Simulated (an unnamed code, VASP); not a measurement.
**Two plane-wave programs on Mo**

The input INCAR:

```
PREC = Accurate ; ENCUT = 520
EDIFF = 1E-6 ; ISMEAR = 0
SIGMA = 0.15 ; LREAL = False
LASPH = True ; NELM = 80
ALGO = Fast ; ISIF = 2
LWAVE = False ; LCHARG = False
GGA = PS ; NBANDS = 21
```

File KPOINTS:

```
regular mesh
0
Gamma
  24 24 14
```

Contents of POSCAR:

```
Mo
1.0
   -1.5646534271      1.5646534271      1.5646534271
    1.5646534271     -1.5646534271      1.5646534271
    3.1293068543      3.1293068543      0.0000000000
Mo
2
Direct
    0.0677888249     -0.0677888249      0.0000000000
    0.4322111751      0.5677888249      0.5000000000
```

Input for the unnamed code:

```yaml
crystal:
  lattice:
    - [-1.5646534271, 1.5646534271, 1.5646534271]
    - [1.5646534271, -1.5646534271, 1.5646534271]
    - [3.1293068543, 3.1293068543, 0.0]
  atoms:
    - { symbol: Mo, position: [0.0677888249, -0.0677888249, 0.0] }
    - { symbol: Mo, position: [0.4322111751, 0.5677888249, 0.5] }
basis:
  ecutwfc: 420
kpoints:
  mp_grid: { grid: [24, 24, 14] }
hamiltonian:
  xc: pbesol
scf:
  occupations: { method: gaussian, width: 0.15 }
output:
  forces: true
  stress: true
  eigenvalues: true
```

Change from the starting cell: mode 5 (197.0 1/cm) frozen in, largest displacement -0.300 Å.

Alike in both runs: task single point; functional PBEsol; k mesh 24 × 24 × 14; occupations gaussian, width 0.15 eV; no spin polarisation.

|  | VASP | unnamed code |
| --- | --- | --- |
| version | VASP 6.6.1 | unnamed code |
| potentials or method | VASP PAW PBE potentials, release 64 (Mo_sv) | scalar-relativistic, plane waves, PAW |
| plane-wave cutoff (eV) | 520 | 420 |
| valence electrons in the cell | 28 | 28 |

|  | VASP | unnamed code | unnamed code less VASP |
| --- | --- | --- | --- |
| gap on the k mesh at the Fermi level (eV) | none | none | - |
| pressure (GPa) | 5.4 | 4.8 | -0.58 |
| traceless stress, the component that is largest in VASP (GPa) | 11.71 | 11.72 | +0.015 |
| rms of the force components (eV/Å) | 0.762 | 0.761 | -0.0016 |

VASP's potentials were made for PBE, not for PBEsol. Atom by atom the forces differ by 0.002 eV/Å (rms over components). A gap of «none» marks a metal or a gap that the smearing closes. With one functional, cell and mesh, what is left measures potentials, basis and numerics.

How long it took:

- unnamed code: 15 s of wall time on 2 threads of an Arm Neoverse V1, started by `dft run input.yaml --threads 2 --pin off --max-ram 5120MiB --backend cpu --events-out ev --progress --plain --runs-dir out`.

Each run was timed once on a shared host, so it is rough. A run may also have computed things that aren't shown. The unnamed code was a development build.
